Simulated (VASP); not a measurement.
# Cr (P6/mmm) in VASP: single point with RPBE

Aim: the single point of Cr with RPBE.

Everything below comes from runs of VASP 6.6.1. Logs are shortened: lines on timing, memory, paths and dates and some standing lists are left out, and cuts for length are marked.

## Step 1: The cell of the first run

It takes space group P6/mmm (No. 191, hexagonal). Conventional cell: a = 4.084 Å, b = 4.084 Å, c = 2.213 Å, α = 90.00°, β = 90.00°, γ = 120.00°. Cr (site symmetry 6/mmm) has 14 Cr at 2.21 to 2.60 Å within 2.9 Å. Cr (site symmetry -6m2) has 11 Cr at 2.21 to 2.60 Å within 2.9 Å.

This isn't the form of Cr at room conditions, which is bcc.

## Step 2: Single point, RPBE (10.66 Å³/atom)

File INCAR:

```
SYSTEM = Cr
PREC = Accurate
ENCUT = 600
EDIFF = 1E-6
ISMEAR = -1
SIGMA = 0.1
LREAL = .False.
LASPH = .True.
NELM = 120
ALGO = Normal
ISIF = 2
LWAVE = .False.
LCHARG = .True.
GGA = RP
LELF = .True.
LVHAR = .True.
NBANDS = 28
GGA_COMPAT = .False.
```

File KPOINTS:

```
Automatic mesh
0
Gamma
  10 10 15
  0 0 0
```

File POSCAR:

```
Cr
1.0
    4.0842901080      0.0000000000      0.0000000000
   -2.0421450540      3.5370989900      0.0000000000
    0.0000000000      0.0000000000      2.2130365160
Cr
3
Direct
    1.0000000000      0.0000000000      0.0000000000
    0.3333333333      0.6666666667      0.5000000000
    0.6666666667      0.3333333333      0.5000000000
```

Potentials or basis: VASP PAW PBE potentials, release 64 (Cr_sv).

The run is started by

```bash
cat potpaw_PBE.64/Cr_sv/POTCAR > POTCAR
mpirun -np 1 vasp_std > vasp.out
```

OUTCAR:

```text
SYSTEM = Cr
   PREC = Accurate
   ENCUT = 600
   EDIFF = 1E-6
   ISMEAR = -1
   LREAL = .False.
   LASPH = .True.
   NELM = 120
   ISIF = 2
   GGA = RP

 ion  position               nearest neighbor table
   1  0.000  0.000  0.000-   2 2.60   3 2.60   2 2.60   3 2.60   3 2.60   3 2.60   2 2.60   2 2.60
                             3 2.60   3 2.60   2 2.60   2 2.60
   2  0.333  0.667  0.500-   3 2.36   3 2.36   3 2.36   1 2.60   1 2.60   1 2.60   1 2.60   1 2.60
                             1 2.60
   3  0.667  0.333  0.500-   2 2.36   2 2.36   2 2.36   1 2.60   1 2.60   1 2.60   1 2.60   1 2.60
                             1 2.60

  LATTYP: Found a hexagonal cell.
 ALAT       =     4.0842901080
 C/A-ratio  =     0.5418411664

  Lattice vectors:

 A1 = (   4.0842901080,   0.0000000000,   0.0000000000)
 A2 = (  -2.0421450540,   3.5370989900,   0.0000000000)
 A3 = (   0.0000000000,   0.0000000000,   2.2130365160)

Analysis of symmetry for initial positions (statically):
=====================================================================
 Subroutine PRICEL returns:
 Original cell was already a primitive cell.

 Routine SETGRP: Setting up the symmetry group for a
 hexagonal supercell.

 Subroutine GETGRP returns: Found 24 space group operations
 (whereof 24 operations were pure point group operations)
 out of a pool of 24 trial point group operations.

The static configuration has the point symmetry D_6h.

Analysis of symmetry for dynamics (positions and initial velocities):
=====================================================================
 Subroutine PRICEL returns:
 Original cell was already a primitive cell.

 Routine SETGRP: Setting up the symmetry group for a
 hexagonal supercell.

 Subroutine GETGRP returns: Found 24 space group operations
 (whereof 24 operations were pure point group operations)
 out of a pool of 24 trial point group operations.

The dynamic configuration has the point symmetry D_6h.

 Subroutine INISYM returns: Found 24 space group operations
 (whereof 24 operations are pure point group operations),
 and found     1 'primitive' translations

----------------------------------------------------------------------------------------

                                     Primitive cell

  volume of cell :      31.9707

  direct lattice vectors                    reciprocal lattice vectors
     4.084290108  0.000000000  0.000000000     0.244840590  0.141358781  0.000000000
    -2.042145054  3.537098990  0.000000000     0.000000000  0.282717561  0.000000000
     0.000000000  0.000000000  2.213036516     0.000000000  0.000000000  0.451867826

  length of vectors
     4.084290108  4.084290108  2.213036516     0.282717561  0.282717561  0.451867826

  position of ions in fractional coordinates (direct lattice)
     0.000000000  0.000000000  0.000000000
     0.333333333  0.666666667  0.500000000
     0.666666667  0.333333333  0.500000000

  ion indices of the primitive-cell ions
   primitive index   ion index
                 1           1
                 2           2
                 3           3

----------------------------------------------------------------------------------------

 KPOINTS: Automatic mesh

Automatic generation of k-mesh.
 Grid dimensions read from file:
 generate k-points for:   10   10   15

 Generating k-lattice:

  Cartesian coordinates                     Fractional coordinates (reciprocal lattice)
     0.024484059  0.014135878  0.000000000     0.100000000  0.000000000  0.000000000
     0.000000000  0.028271756  0.000000000     0.000000000  0.100000000  0.000000000
     0.000000000  0.000000000  0.030124522     0.000000000  0.000000000  0.066666667

  Length of vectors
     0.028271756  0.028271756  0.030124522

  Shift w.r.t. Gamma in fractional coordinates (k-lattice)
     0.000000000  0.000000000  0.000000000

 Subroutine IBZKPT returns following result:
 ===========================================

 Found    112 irreducible k-points:

 Following reciprocal coordinates:
            Coordinates               Weight
  0.000000  0.000000  0.000000      1.000000
  0.100000  0.000000  0.000000      6.000000
  0.200000  0.000000  0.000000      6.000000
  0.300000 -0.000000  0.000000      6.000000
  0.400000  0.000000  0.000000      6.000000
  0.500000  0.000000  0.000000      3.000000
[... 16 lines left out ...]
  0.300000  0.100000  0.066667     24.000000
  0.400000  0.100000  0.066667     24.000000
 [... further k-points ...]
   k-points           NKPTS =    112   k-points in BZ     NKDIM =    112   number of bands    NBANDS=     28
   number of dos      NEDOS =    301   number of ions     NIONS =      3
   total plane-waves  NPLWV =  23328
   dimension x,y,z NGX =    36 NGY =   36 NGZ =   18
   dimension x,y,z NGXF=    72 NGYF=   72 NGZF=   36
   ions per type =               3
   NGX,Y,Z   is equivalent  to a cutoff of  14.65, 14.65, 13.52 a.u.
   NGXF,Y,Z  is equivalent  to a cutoff of  29.31, 29.31, 27.04 a.u.
 SYSTEM =  Cr
   PREC   = accura    normal or accurate (medium, high low for compatibility)
   ISTART =      0    job   : 0-new  1-cont  2-samecut
   ICHARG =      2    charge: 1-file 2-atom 10-const
   ISPIN  =      1    spin polarized calculation?
   LNONCOLLINEAR =      F non collinear calculations
   LSORBIT =      F    spin-orbit coupling
   LASPH  =      T    aspherical Exc in radial PAW
   ENCUT  =  600.0 eV  44.10 Ry    6.64 a.u.   8.16  8.16  4.42*2*pi/ulx,y,z
   NELM   =    120;   NELMIN=  2; NELMDL= -5     # of ELM steps
   EDIFF  = 0.1E-05   stopping-criterion for ELM
   LREAL  =      F    real-space projection
   EDIFFG = 0.1E-04   stopping-criterion for IOM
   NSW    =      0    number of steps for IOM
   IBRION =     -1    ionic relax: 0-MD 1-quasi-New 2-CG
   NFREE  =      0    steps in history (QN), initial steepest desc. (CG)
   ISIF   =      2    stress and relaxation
   ISYM   =      2    0-nonsym 1-usesym 2-fastsym
   POTIM  = 0.5000    time-step for ionic-motion
   TEBEG  =    0.0;   TEEND  =   0.0 temperature during run
   PSTRESS=    0.0 pullay stress
   NELECT =      42.0000    total number of electrons
   NUPDOWN=      -1.0000    fix difference up-down
   EMIN   =  10.00;   EMAX   =-10.00  energy-range for DOS
   EFERMI =   0.00;   METHOD = LEGACY
   ISMEAR =    -1;   SIGMA  =   0.10  broadening in eV -4-tet -1-fermi 0-gaus
   EFERMI_NEDOS =   21; number of points for ismear=-14 and -15
   IALGO  =     38    algorithm
   IMIX   =      4    mixing-type and parameters
     AMIX     =   0.40;   BMIX     =  1.00
     AMIX_MAG =   1.60;   BMIX_MAG =  1.00
  volume/ion in A,a.u.               =      10.66        71.92
  Fermi-wavevector in a.u.,A,eV,Ry     =   1.792973  3.388228 43.739369  3.214753
  Thomas-Fermi vector in A             =   2.855228
   LORBIT       =      0    0 simple, 1 ext, 2 COOP (PROOUT), +10 PAW based schemes
   GGA     = RP    functional components
   LHFCALC =     F    Hartree Fock is set to
   AEXX    =    0.0000 exact exchange contribution
   IVDW    =     0    specifies the selected vdW correction
   LEPSILON=     F    determine dielectric tensor
   LRPA    =     F    only Hartree local field effects (RPA)
 non-spin polarized calculation
  energy-cutoff  :      600.00
  volume of cell :       31.97
 maximum number of plane-waves:      1080
 NGX is ok and might be reduce to    36
   NGX = 17   NGY = 17   NGZ =  9

 number of electron      41.9999984 magnetization

 Free energy of the ion-electron system (eV)
  ---------------------------------------------------
  ext. energy  EPLUGINS =         0.00000000
  ---------------------------------------------------
  free energy    TOTEN  =       -25.83911320 eV

  energy without entropy =      -25.69663425  energy(sigma->0) =      -25.76787372

 E-fermi :  15.4732     XC(G=0): -14.0778

 val. band max:       15.4726988372   @ k =   0.3000   0.2000   0.3333
 cond. band min:      15.4758208697   @ k =   0.3000   0.3000   0.2667
 fundamental gap:      0.0031220325
 Fermi energy:        15.4732223572

 k-point     1 :       0.0000    0.0000    0.0000
  band No.  band energies     occupation
      1     -56.4635      2.00000
      2     -56.2586      2.00000
      3     -56.1335      2.00000
      4     -27.7963      2.00000
      5     -27.7963      2.00000
      6     -27.7211      2.00000
[... 20 lines left out ...]
     27      18.5281      0.00000
     28      18.5281      0.00000

 k-point     2 :       0.1000    0.0000    0.0000
  band No.  band energies     occupation
      1     -56.4568      2.00000
      2     -56.2605      2.00000
      3     -56.1385      2.00000
      4     -27.8683      2.00000
      5     -27.8514      2.00000
      6     -27.6429      2.00000
[... 20 lines left out ...]
     27      18.4410      0.00000
     28      18.5130      0.00000

 k-point     3 :       0.2000    0.0000    0.0000
  band No.  band energies     occupation
      1     -56.4380      2.00000
      2     -56.2658      2.00000
      3     -56.1526      2.00000
      4     -27.9549      2.00000
      5     -27.8845      2.00000
      6     -27.5381      2.00000
[... 20 lines left out ...]
     27      18.2025      0.00000
     28      18.4673      0.00000

 k-point     4 :       0.3000   -0.0000    0.0000
  band No.  band energies     occupation
      1     -56.4112      2.00000
      2     -56.2730      2.00000
      3     -56.1729      2.00000
      4     -28.0231      2.00000
      5     -27.8593      2.00000
      6     -27.4423      2.00000
[... 20 lines left out ...]
     27      17.8856      0.00000
     28      18.3895      0.00000

 k-point     5 :       0.4000    0.0000    0.0000
  band No.  band energies     occupation
      1     -56.3843      2.00000
      2     -56.2805      2.00000
      3     -56.1930      2.00000
      4     -28.0661      2.00000
      5     -27.7766      2.00000
      6     -27.4996      2.00000
[... 20 lines left out ...]
     27      18.0178      0.00000
     28      18.2575      0.00000

 k-point     6 :       0.5000    0.0000    0.0000
  band No.  band energies     occupation
      1     -56.3716      2.00000
      2     -56.2846      2.00000
      3     -56.2019      2.00000
      4     -28.0810      2.00000
      5     -27.6492      2.00000
      6     -27.6468      2.00000
[... 463 lines left out ...]
      5     -27.8853      2.00000
      6     -27.5483      2.00000
[... 20 lines left out ...]
     27      18.1350      0.00000
     28      18.3557      0.00000

 k-point    22 :       0.2000    0.1000    0.0667
  band No.  band energies     occupation
      1     -56.4079      2.00000
      2     -56.2594      2.00000
      3     -56.1541      2.00000
      4     -27.9635      2.00000
      5     -27.8910      2.00000
      6     -27.4664      2.00000
[... 20 lines left out ...]
     27      17.8272      0.00000
     28      18.2900      0.00000

 k-point    23 :       0.3000    0.1000    0.0667
  band No.  band energies     occupation
      1     -56.3814      2.00000
      2     -56.2649      2.00000
      3     -56.1758      2.00000
      4     -28.0125      2.00000
      5     -27.8368      2.00000
      6     -27.4612      2.00000
[... 20 lines left out ...]
     27      17.8895      0.00000
     28      18.1893      0.00000

 k-point    24 :       0.4000    0.1000    0.0667
  band No.  band energies     occupation
      1     -56.3614      2.00000
      2     -56.2685      2.00000
      3     -56.1927      2.00000
      4     -28.0388      2.00000
      5     -27.7315      2.00000
      6     -27.5911      2.00000
[... 20 lines left out ...]
     27      18.0425      0.00000
     28      18.1589      0.00000

 [... further k-points ...]

------------------------ aborting loop because EDIFF is reached ----------------------------------------

  FORCE on cell =-STRESS in cart. coord.  units (eV):
  Direction    XX          YY          ZZ          XY          YZ          ZX
  --------------------------------------------------------------------------------------
  -------------------------------------------------------------------------------------
  Total        6.4803160      6.4803160      7.0709269      0.0000000     -0.0000000     -0.0000000
  in kB      324.7539109    324.7539109    354.3517257      0.0000000     -0.0000000     -0.0000000
  external PRESSURE =     334.6198492 kB  Pullay stress =       0.0000000 kB

 VOLUME and BASIS-vectors are now :
 -----------------------------------------------------------------------------
  energy-cutoff  :      600.00
  volume of cell :       31.97
      direct lattice vectors                 reciprocal lattice vectors
     4.084290108  0.000000000  0.000000000     0.244840590  0.141358781  0.000000000
    -2.042145054  3.537098990  0.000000000     0.000000000  0.282717561  0.000000000
     0.000000000  0.000000000  2.213036516     0.000000000  0.000000000  0.451867826

 POSITION                                       TOTAL-FORCE (eV/Angst)
 -----------------------------------------------------------------------------------
      0.00000      0.00000      0.00000         0.000000      0.000000      0.000000
     -0.00000      2.35807      1.10652         0.000000      0.000000     -0.000000
      2.04215      1.17903      1.10652        -0.000000      0.000000      0.000000
 -----------------------------------------------------------------------------------
    total drift:                                0.000000      0.000000     -0.000000

  FREE ENERGIE OF THE ION-ELECTRON SYSTEM (eV)
  ---------------------------------------------------
  free  energy   TOTEN  =       -25.8391132004 eV

  energy  without entropy=      -25.6966342484  energy(sigma->0) =      -25.76787372
```

Run time: 1.9 min. Hardware: 1 thread of Intel Xeon Platinum 8259CL at 2.50GHz (Skylake/Cascade Lake), shared host; peak memory 0.22 GiB.

Results:

```
Free energy            : -25.8391 eV
Pressure               : 33.5 GPa
Band gap on the k mesh : zero (bands 21 and 22 overlap by 0.98 eV)
```

Caveat: the cell stands under pressure; the PAW data sets were made with another functional, which shifts forces and pressure a little; the run has no spin polarisation. Spin polarisation is off, so any magnetic state and its effect on volume and gap are missing.
